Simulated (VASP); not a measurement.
Here is a VASP 6.6.1 calculation.

Contents of INCAR:

```
SYSTEM = C
ALGO = Normal ; EDIFF = 1E-7
EDIFFG = -0.002 ; ENCUT = 520
GGA = PE ; GGA_COMPAT = .False.
IBRION = 2 ; ISIF = 2
ISMEAR = 0 ; LASPH = .True.
LCHARG = .False. ; LREAL = .False.
LWAVE = .False. ; NELM = 120
NELMIN = 4 ; NSW = 60
PREC = Accurate ; SIGMA = 0.02
```

KPOINTS

```
k-points
0
Gamma
  9 9 9
  0 0 0
```

File POSCAR:

```
C
1.0
   -0.0059526767      1.8244953951      1.8244953951
    1.8244953951     -0.0059526767      1.8244953951
    1.8244953951      1.8244953951     -0.0059526767
C
2
Direct
    0.0000638246      0.0000638246      0.0000638246
    0.2499361754      0.2499361754      0.2499361754
```

Potentials or basis: VASP PAW PBE potentials, release 64 (C).

Launch:

```sh
$ cat potpaw_PBE.64/C/POTCAR > POTCAR
$ mpirun -np 1 vasp_std > vasp.out
```

Task: Predict the energy gained by relaxing.

Result: 0.0 meV/atom.

Task: Estimate the band gap on the k mesh.

Result: 3.99 eV (least direct gap 5.34 eV).

Final structure:
```yaml
crystal:
  lattice:
    - [-0.00595, 1.82450, 1.82450]
    - [1.82450, -0.00595, 1.82450]
    - [1.82450, 1.82450, -0.00595]
  atoms:
    - { symbol: C, position: [0.00000, 0.00000, 0.00000] }
    - { symbol: C, position: [0.25000, 0.25000, 0.25000] }
```

Caveat: the cell differs from its parent crystal (strained cell). A k mesh can miss the band edges.

The PBE relaxation behind this (2 atoms in its input) took 19 s of wall time on one MPI rank of Intel Xeon 8481C. The host was shared with other jobs.
